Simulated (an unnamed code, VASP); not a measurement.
**CsEu3 in VASP and in the unnamed code**

File INCAR:

```
PREC = Accurate
ENCUT = 690
EDIFF = 1E-6
ISMEAR = -1
SIGMA = 0.05
LREAL = False
LASPH = True
NELM = 300
ALGO = All
ISIF = 2
LWAVE = False
LCHARG = False
ISPIN = 2
MAGMOM = 7 7 7 0
LORBIT = 11
LMAXMIX = 6
GGA = PE
NBANDS = 42
GGA_COMPAT = False
ISEARCH = 1
KPAR = 4
```

Contents of KPOINTS:

```
regular mesh
0
Gamma
  5 5 5
```

Contents of POSCAR:

```
CsEu3
1.0
    0.0000000000      4.7365274652      4.7365274652
    4.7365274652      0.0000000000      4.7365274652
    4.7365274652      4.7365274652      0.0000000000
Eu Cs
3 1
Direct
    0.5000000000      0.5000000000      0.5000000000
    0.7500000000      0.7500000000      0.7500000000
    0.2500000000      0.2500000000      0.2500000000
    0.0000000000      0.0000000000      0.0000000000
```

input.yaml

```yaml
crystal:
  lattice:
    - [0.0, 4.7365274652, 4.7365274652]
    - [4.7365274652, 0.0, 4.7365274652]
    - [4.7365274652, 4.7365274652, 0.0]
  atoms:
    - { symbol: Eu, position: [0.5, 0.5, 0.5], spin: 7.0 }
    - { symbol: Eu, position: [0.75, 0.75, 0.75], spin: 7.0 }
    - { symbol: Eu, position: [0.25, 0.25, 0.25], spin: 7.0 }
    - { symbol: Cs, position: [0.0, 0.0, 0.0] }
hamiltonian:
  xc: pbe
  pseudopotentials: { kind: paw }
magnetization:
  spin_polarized: true
kpoints:
  mp_grid: { grid: [5, 5, 5] }
scf:
  occupations: { method: fermi_dirac, width: 0.05 }
output:
  forces: true
  stress: true
  eigenvalues: true
  write_density: true
  write_potential: true
  elf: true
  volumetric_format: npy
```

Alike in both runs: task single point; functional PBE; k mesh 5 × 5 × 5; occupations fermi-dirac, width 0.05 eV; collinear spin.

|  | VASP | unnamed code |
| --- | --- | --- |
| version | VASP 6.6.1 | unnamed code |
| potentials or method | VASP PAW PBE potentials, release 64 (Eu, Cs_sv) | unnamed-code PAW |
| plane-wave cutoff (eV) | 690 | 420 |
| valence electrons in the cell | 60 | 60 |

The unnamed code gave:

* gap on the k mesh at the Fermi level (eV): none
* pressure (GPa): 0.0
* net moment per atom (μB): 5.71
* size of the moment on the site where the two differ most (μB): 7.20

Question: Estimate VASP's values.

Answer: gap on the k mesh at the Fermi level (eV): none; pressure (GPa): -0.1; net moment per atom (μB): 5.69; size of the moment on the site where the two differ most (μB): 6.75.

Site moments also hang on the region over which each program counts them. A gap of «none» marks a metal or a gap that the smearing closes.

Neither program's run includes spin-orbit coupling. Noted on VASP's run: too few bands were computed for a metal, which touches its energy and stress.

Time and hardware:

|  | VASP | unnamed code |
| --- | --- | --- |
| wall time | not given | 17 s |
| run on | 4 cores (one MPI rank each) | 2 threads |
| processor | Intel Xeon Platinum 8375C (Ice Lake) | Arm Neoverse V1 |
| launch command | `mpirun -np 4 vasp_std > vasp.out` | `dft run input.yaml --threads 2 --pin off --max-ram 5120MiB --backend cpu --events-out ev --progress --plain --runs-dir out` |

Each run was timed once on a shared host, so it is rough. A time includes anything else that the run computed. The unnamed code was a development build.
